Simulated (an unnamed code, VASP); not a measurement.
**Two plane-wave programs on GaO**

INCAR

```
ALGO = Normal ; EDIFF = 1E-6
EDIFFG = -0.001 ; ENCUT = 600
GGA = PS ; IBRION = 2
ISIF = 3 ; ISMEAR = 0
LASPH = True ; LCHARG = False
LREAL = False ; LWAVE = False
NELM = 100 ; NSW = 80
PREC = Accurate ; SIGMA = 0.01
```

The input KPOINTS:

```
k-points
0
Gamma
  12 12 2
```

The input POSCAR:

```
GaO
1.0
    3.0699135487      0.0000000000      0.0000000000
   -1.5349567743      2.6586231206      0.0000000000
    0.0000000000      0.0000000000     12.8821366069
Ga O
4 4
Direct
    0.3333333333      0.6666666667      0.1539264505
    0.6666666667      0.3333333333      0.6539264505
    0.3333333333      0.6666666667      0.3460735495
    0.6666666667      0.3333333333      0.8460735495
    0.3333333333      0.6666666667      0.5980697903
    0.6666666667      0.3333333333      0.0980697903
    0.3333333333      0.6666666667      0.9019302097
    0.6666666667      0.3333333333      0.4019302097
```

Input for the unnamed code:

```yaml
crystal:
  lattice:
    - [3.0699135621, 0.0, 0.0]
    - [-1.534956781, 2.6586231322, 0.0]
    - [0.0, 0.0, 12.8821360976]
  atoms:
    - { symbol: Ga, position: [0.3333333333, 0.6666666667, 0.1539264468] }
    - { symbol: Ga, position: [0.6666666667, 0.3333333333, 0.6539264468] }
    - { symbol: Ga, position: [0.3333333333, 0.6666666667, 0.3460735532] }
    - { symbol: Ga, position: [0.6666666667, 0.3333333333, 0.8460735532] }
    - { symbol: O, position: [0.3333333333, 0.6666666667, 0.5980697848] }
    - { symbol: O, position: [0.6666666667, 0.3333333333, 0.0980697848] }
    - { symbol: O, position: [0.3333333333, 0.6666666667, 0.9019302152] }
    - { symbol: O, position: [0.6666666667, 0.3333333333, 0.4019302152] }
basis:
  ecutwfc: 420
kpoints:
  mp_grid: { grid: [12, 12, 2] }
hamiltonian:
  xc: pbesol
scf:
  occupations: { method: fixed }
output:
  forces: true
  stress: true
  eigenvalues: true
  write_density: true
  write_potential: true
  elf: true
  volumetric_format: npy
relax:
  adjacent_minimum: "off"
  f_tol: 0.001
  max_steps: 60
  cell: { stress_tol: 0.01 }
```

Alike in both runs: task relaxation of cell and atoms; functional PBEsol; k mesh 12 × 12 × 2; no spin polarisation.

```csv
,VASP,unnamed code
version,VASP 6.6.1,unnamed code
potentials or method,"VASP PAW PBE potentials, release 64 (Ga_d, O)","scalar-relativistic, plane waves, PAW"
plane-wave cutoff (eV),600,420
occupations,"gaussian, width 0.01 eV",fixed
valence electrons in the cell,76,76
```

VASP gave:

- gap on the k mesh at the Fermi level, each at its own relaxed structure (eV): 1.02
- relaxed volume (Å³/atom): 13.00
- relaxed length of the cell vector where the two differ most in proportion (Å): 12.707

Problem. Estimate the unnamed code's values.

Solution. gap on the k mesh at the Fermi level, each at its own relaxed structure (eV): 1.10; relaxed volume (Å³/atom): 13.13; relaxed length of the cell vector where the two differ most in proportion (Å): 12.872.

VASP's potentials were made for PBE, not for PBEsol.

Cost of the runs:

- unnamed code: 24 s of wall time on 4 threads of an Intel Xeon at 2.5 GHz (Skylake/Cascade Lake), started by `dft run input.yaml --threads 4 --pin off --max-ram 12288MiB --backend cpu --events-out ev --progress --plain --runs-dir out`.

Each run was timed once on a shared host, so it is rough. The unnamed code's time covers its whole relaxation, of 4 steps. The unnamed code was a development build. These times show the scale of the cost.
